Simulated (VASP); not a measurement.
# Co (P6/mmm) in VASP: notebook

The runs below take Co through single point, with r2SCAN.

Everything below comes from runs of VASP 6.6.1. Logs are shortened: lines on timing, memory, paths and dates and some standing lists are left out, and cuts for length are marked.

## (1) The cell of the first run

It takes space group P6/mmm (No. 191, hexagonal). The conventional cell has a = 3.910 Å, b = 3.910 Å, c = 2.397 Å, α = 90.00°, β = 90.00°, γ = 120.00°. Within 3.2 Å of Co (site symmetry 6/mmm) lie 14 Co at 2.40 to 2.56 Å. Co (site symmetry -6m2) has 11 Co at 2.26 to 2.56 Å within 3.0 Å.

## (2) Single point, r2SCAN (volume scaled by 1.04)

The input, POSCAR:

```
Co
1.0
    3.9097677107      0.0000000000      0.0000000000
   -1.9548838554      3.3859581603      0.0000000000
    0.0000000000      0.0000000000      2.3972574033
Co
3
Direct
    0.0000000000      0.0000000000      0.0000000000
    0.3333333333      0.6666666667      0.5000000000
    0.6666666667      0.3333333333      0.5000000000
```

The input, INCAR.step1:

```
PREC     = Accurate       # precision mode
ENCUT    = 520            # plane-wave cutoff, eV
ISMEAR   = -1             # smearing method
SIGMA    = 0.1            # smearing width, eV
LREAL    = F              # projectors in reciprocal space
LASPH    = T              # aspherical terms in the spheres
NELM     = 100            # most SCF steps
NBANDS   = 20             # bands
GGA      = PE             # functional
ALGO     = Normal         # electronic algorithm
EDIFF    = 1E-4           # SCF threshold, eV
LWAVE    = T              # write WAVECAR
LCHARG   = F              # write CHGCAR
```

The input, INCAR.step2:

```
PREC     = Accurate       # precision mode
ENCUT    = 520            # plane-wave cutoff, eV
EDIFF    = 1E-7           # SCF threshold, eV
ISMEAR   = -1             # smearing method
SIGMA    = 0.1            # smearing width, eV
LREAL    = F              # projectors in reciprocal space
LASPH    = T              # aspherical terms in the spheres
NELM     = 100            # most SCF steps
ALGO     = Normal         # electronic algorithm
ISIF     = 2              # what is computed and relaxed
LWAVE    = F              # write WAVECAR
LCHARG   = F              # write CHGCAR
METAGGA  = R2SCAN         # meta-GGA
LMIXTAU  = T            
NBANDS   = 20             # bands
ISTART   = 1
```

The input, KPOINTS:

```
Automatic mesh
0
Gamma
  11 11 15
```

Potentials or basis: VASP PAW PBE potentials, release 64 (Co).

On the command line:

```sh
cat potpaw_PBE.64/Co/POTCAR > POTCAR
cp INCAR.step1 INCAR
mpirun -np 1 vasp_std > vasp.out
cp INCAR.step2 INCAR
mpirun -np 1 vasp_std > vasp.out
```

OUTCAR:

```text
PREC = Accurate
   ENCUT = 520
   EDIFF = 1E-7
   ISMEAR = -1
   LREAL = F
   LASPH = T
   NELM = 100
   ISIF = 2
   METAGGA = R2SCAN
   ISTART = 1

 ion  position               nearest neighbor table
   1  0.000  0.000  0.000-   2 2.56   3 2.56   2 2.56   3 2.56   2 2.56   2 2.56   3 2.56   3 2.56
                             3 2.56   3 2.56   2 2.56   2 2.56
   2  0.333  0.667  0.500-   3 2.26   3 2.26   3 2.26   1 2.56   1 2.56   1 2.56   1 2.56   1 2.56
                             1 2.56
   3  0.667  0.333  0.500-   2 2.26   2 2.26   2 2.26   1 2.56   1 2.56   1 2.56   1 2.56   1 2.56
                             1 2.56

  LATTYP: Found a hexagonal cell.
 ALAT       =     3.9097677107
 C/A-ratio  =     0.6131457367

  Lattice vectors:

 A1 = (   3.9097677107,   0.0000000000,   0.0000000000)
 A2 = (  -1.9548838554,   3.3859581603,   0.0000000000)
 A3 = (   0.0000000000,   0.0000000000,   2.3972574033)

Analysis of symmetry for initial positions (statically):
=====================================================================
 Subroutine PRICEL returns:
 Original cell was already a primitive cell.

 Routine SETGRP: Setting up the symmetry group for a
 hexagonal supercell.

 Subroutine GETGRP returns: Found 24 space group operations
 (whereof 24 operations were pure point group operations)
 out of a pool of 24 trial point group operations.

The static configuration has the point symmetry D_6h.

Analysis of symmetry for dynamics (positions and initial velocities):
=====================================================================
 Subroutine PRICEL returns:
 Original cell was already a primitive cell.

 Routine SETGRP: Setting up the symmetry group for a
 hexagonal supercell.

 Subroutine GETGRP returns: Found 24 space group operations
 (whereof 24 operations were pure point group operations)
 out of a pool of 24 trial point group operations.

The dynamic configuration has the point symmetry D_6h.

 Subroutine INISYM returns: Found 24 space group operations
 (whereof 24 operations are pure point group operations),
 and found     1 'primitive' translations

----------------------------------------------------------------------------------------

                                     Primitive cell

  volume of cell :      31.7356

  direct lattice vectors                    reciprocal lattice vectors
     3.909767711  0.000000000  0.000000000     0.255769671  0.147668688  0.000000000
    -1.954883855  3.385958160  0.000000000     0.000000000  0.295337376  0.000000000
     0.000000000  0.000000000  2.397257403     0.000000000  0.000000000  0.417143357

  length of vectors
     3.909767711  3.909767711  2.397257403     0.295337376  0.295337376  0.417143357

  position of ions in fractional coordinates (direct lattice)
     0.000000000  0.000000000  0.000000000
     0.333333333  0.666666667  0.500000000
     0.666666667  0.333333333  0.500000000

  ion indices of the primitive-cell ions
   primitive index   ion index
                 1           1
                 2           2
                 3           3

----------------------------------------------------------------------------------------

 KPOINTS: Automatic mesh

Automatic generation of k-mesh.
 Grid dimensions read from file:
 generate k-points for:   11   11   15

 Generating k-lattice:

  Cartesian coordinates                     Fractional coordinates (reciprocal lattice)
     0.023251788  0.013424426  0.000000000     0.090909091 -0.000000000  0.000000000
     0.000000000  0.026848852  0.000000000     0.000000000  0.090909091  0.000000000
     0.000000000  0.000000000  0.027809557     0.000000000  0.000000000  0.066666667

  Length of vectors
     0.026848852  0.026848852  0.027809557

  Shift w.r.t. Gamma in fractional coordinates (k-lattice)
     0.000000000  0.000000000  0.000000000

 Subroutine IBZKPT returns following result:
 ===========================================

 Found    128 irreducible k-points:

 Following reciprocal coordinates:
            Coordinates               Weight
  0.000000  0.000000  0.000000      1.000000
  0.090909 -0.000000  0.000000      6.000000
  0.181818 -0.000000  0.000000      6.000000
  0.272727  0.000000  0.000000      6.000000
  0.363636 -0.000000  0.000000      6.000000
  0.454545  0.000000  0.000000      6.000000
[... 16 lines left out ...]
  0.090909  0.090909  0.066667     12.000000
  0.181818  0.090909  0.066667     24.000000
 [... further k-points ...]
   k-points           NKPTS =    128   k-points in BZ     NKDIM =    128   number of bands    NBANDS=     20
   number of dos      NEDOS =    301   number of ions     NIONS =      3
   total plane-waves  NPLWV =  16200
   dimension x,y,z NGX =    30 NGY =   30 NGZ =   18
   dimension x,y,z NGXF=    60 NGYF=   60 NGZF=   36
   ions per type =               3
   NGX,Y,Z   is equivalent  to a cutoff of  12.76, 12.76, 12.48 a.u.
   NGXF,Y,Z  is equivalent  to a cutoff of  25.51, 25.51, 24.97 a.u.
 SYSTEM =  unknown system
   PREC   = accura    normal or accurate (medium, high low for compatibility)
   ISTART =      1    job   : 0-new  1-cont  2-samecut
   ICHARG =      0    charge: 1-file 2-atom 10-const
   ISPIN  =      1    spin polarized calculation?
   LNONCOLLINEAR =      F non collinear calculations
   LSORBIT =      F    spin-orbit coupling
   LASPH  =      T    aspherical Exc in radial PAW
   ENCUT  =  520.0 eV  38.22 Ry    6.18 a.u.   7.27  7.27  4.46*2*pi/ulx,y,z
   NELM   =    100;   NELMIN=  2; NELMDL=  0     # of ELM steps
   EDIFF  = 0.1E-06   stopping-criterion for ELM
   LREAL  =      F    real-space projection
   EDIFFG = 0.1E-05   stopping-criterion for IOM
   NSW    =      0    number of steps for IOM
   IBRION =     -1    ionic relax: 0-MD 1-quasi-New 2-CG
   NFREE  =      0    steps in history (QN), initial steepest desc. (CG)
   ISIF   =      2    stress and relaxation
   ISYM   =      2    0-nonsym 1-usesym 2-fastsym
   POTIM  = 0.5000    time-step for ionic-motion
   TEBEG  =    0.0;   TEEND  =   0.0 temperature during run
   PSTRESS=    0.0 pullay stress
   NELECT =      27.0000    total number of electrons
   NUPDOWN=      -1.0000    fix difference up-down
   EMIN   =  10.00;   EMAX   =-10.00  energy-range for DOS
   EFERMI =   0.00;   METHOD = LEGACY
   ISMEAR =    -1;   SIGMA  =   0.10  broadening in eV -4-tet -1-fermi 0-gaus
   EFERMI_NEDOS =   21; number of points for ismear=-14 and -15
   IALGO  =     38    algorithm
   IMIX   =      4    mixing-type and parameters
     AMIX     =   0.40;   BMIX     =  1.00
     AMIX_MAG =   1.60;   BMIX_MAG =  1.00
  volume/ion in A,a.u.               =      10.58        71.39
  Fermi-wavevector in a.u.,A,eV,Ry     =   1.551245  2.931428 32.740523  2.406361
  Thomas-Fermi vector in A             =   2.655792
   LORBIT       =      0    0 simple, 1 ext, 2 COOP (PROOUT), +10 PAW based schemes
   METAGGA = R2SCAN    functional components
   LHFCALC =     F    Hartree Fock is set to
   AEXX    =    0.0000 exact exchange contribution
   IVDW    =     0    specifies the selected vdW correction
   LEPSILON=     F    determine dielectric tensor
   LRPA    =     F    only Hartree local field effects (RPA)
 non-spin polarized calculation
  energy-cutoff  :      520.00
  volume of cell :       31.74
 maximum number of plane-waves:       903
 NGX is ok and might be reduce to    30
   NGX = 15   NGY = 15   NGZ =  9

 number of electron      26.9999995 magnetization

 Free energy of the ion-electron system (eV)
  ---------------------------------------------------
  ext. energy  EPLUGINS =         0.00000000
  ---------------------------------------------------
  free energy    TOTEN  =       -37.76539588 eV

  energy without entropy =      -37.47107006  energy(sigma->0) =      -37.61823297

 E-fermi :  10.3436     XC(G=0): -14.7602

 val. band max:       10.3391756316   @ k =   0.4545   0.0909   0.4667
 cond. band min:      10.3481712000   @ k =   0.3636   0.1818   0.0667
 fundamental gap:      0.0089955684
 Fermi energy:        10.3435811173

 k-point     1 :       0.0000    0.0000    0.0000
  band No.  band energies     occupation
      1       0.9746      2.00000
      2       6.0817      2.00000
      3       7.3517      2.00000
      4       7.3517      2.00000
      5       7.3892      2.00000
      6       7.3893      2.00000
[... 12 lines left out ...]
     19      17.5944      0.00000
     20      17.5944      0.00000

 k-point     2 :       0.0909   -0.0000    0.0000
  band No.  band energies     occupation
      1       1.0986      2.00000
      2       6.0927      2.00000
      3       7.0122      2.00000
      4       7.1682      2.00000
      5       7.4364      2.00000
      6       7.6960      2.00000
[... 12 lines left out ...]
     19      18.4788      0.00000
     20      19.1502      0.00000

 k-point     3 :       0.1818   -0.0000    0.0000
  band No.  band energies     occupation
      1       1.4649      2.00000
      2       6.0571      2.00000
      3       6.6471      2.00000
      4       7.0810      2.00000
      5       7.1854      2.00000
      6       7.9592      2.00000
[... 12 lines left out ...]
     19      18.5009      0.00000
     20      20.8241      0.00000

 k-point     4 :       0.2727    0.0000    0.0000
  band No.  band energies     occupation
      1       2.0557      2.00000
      2       5.8202      2.00000
      3       6.3408      2.00000
      4       6.9550      2.00000
      5       7.0911      2.00000
      6       7.8886      2.00000
[... 12 lines left out ...]
     19      18.3993      0.00000
     20      22.5966      0.00000

 k-point     5 :       0.3636   -0.0000    0.0000
  band No.  band energies     occupation
      1       2.8370      2.00000
      2       5.4534      2.00000
      3       5.7916      2.00000
      4       7.0436      2.00000
      5       7.1685      2.00000
      6       7.7322      2.00000
[... 12 lines left out ...]
     19      18.3287      0.00000
     20      24.4668      0.00000
[... 353 lines left out ...]
      6       7.7906      2.00000
[... 12 lines left out ...]
     19      18.3483      0.00000
     20      24.5738      0.00000

 k-point    22 :       0.4545    0.0000    0.0667
  band No.  band energies     occupation
      1       3.8555      2.00000
      2       4.8063      2.00000
      3       5.5642      2.00000
      4       7.2491      2.00000
      5       7.3056      2.00000
      6       7.5631      2.00000
[... 12 lines left out ...]
     19      18.3128      0.00000
     20      26.5346      0.00000

 k-point    23 :       0.0909    0.0909    0.0667
  band No.  band energies     occupation
      1       1.4730      2.00000
      2       6.1692      2.00000
      3       6.7929      2.00000
      4       6.8772      2.00000
      5       7.5740      2.00000
      6       7.6417      2.00000
[... 12 lines left out ...]
     19      19.3982      0.00000
     20      19.4483      0.00000

 k-point    24 :       0.1818    0.0909    0.0667
  band No.  band energies     occupation
      1       1.9475      2.00000
      2       6.0154      2.00000
      3       6.4742      2.00000
      4       6.8298      2.00000
      5       7.4159      2.00000
      6       7.8886      2.00000
[... 12 lines left out ...]
     19      19.1650      0.00000
     20      20.8914      0.00000

 [... further k-points ...]
[... 5 lines left out ...]
  --------------------------------------------------------------------------------------
  -------------------------------------------------------------------------------------
  Total       -1.8793030     -1.8793030     -1.7195724      0.0000000      0.0000000     -0.0000000
  in kB      -94.8768339    -94.8768339    -86.8128162      0.0000000      0.0000000     -0.0000000
  external PRESSURE =     -92.1888280 kB  Pullay stress =       0.0000000 kB

 VOLUME and BASIS-vectors are now :
 -----------------------------------------------------------------------------
  energy-cutoff  :      520.00
  volume of cell :       31.74
      direct lattice vectors                 reciprocal lattice vectors
     3.909767711  0.000000000  0.000000000     0.255769671  0.147668688  0.000000000
    -1.954883855  3.385958160  0.000000000     0.000000000  0.295337376  0.000000000
     0.000000000  0.000000000  2.397257403     0.000000000  0.000000000  0.417143357

 POSITION                                       TOTAL-FORCE (eV/Angst)
 -----------------------------------------------------------------------------------
      0.00000      0.00000      0.00000        -0.000000     -0.000000      0.000000
     -0.00000      2.25731      1.19863         0.000000     -0.000000      0.000000
      1.95488      1.12865      1.19863        -0.000000      0.000000      0.000000
 -----------------------------------------------------------------------------------
    total drift:                               -0.000000      0.000000      0.000000

  FREE ENERGIE OF THE ION-ELECTRON SYSTEM (eV)
  ---------------------------------------------------
  free  energy   TOTEN  =       -37.7653958795 eV

  energy  without entropy=      -37.4710700642  energy(sigma->0) =      -37.61823297
```

Wall time 4.3 min (1 thread of Intel Xeon Platinum 8488C (Sapphire Rapids), shared host); peak memory 0.2 GiB.

Results:

```yaml
Free_energy: -37.7654 eV
Pressure: -9.2 GPa
```

Caveat: the PAW data sets were made with another functional, which shifts forces and pressure a little; the run has no spin polarisation. Spin polarisation is off, so any magnetic state and its effect on volume and gap are missing.

(Continued in part 2 of 2.)
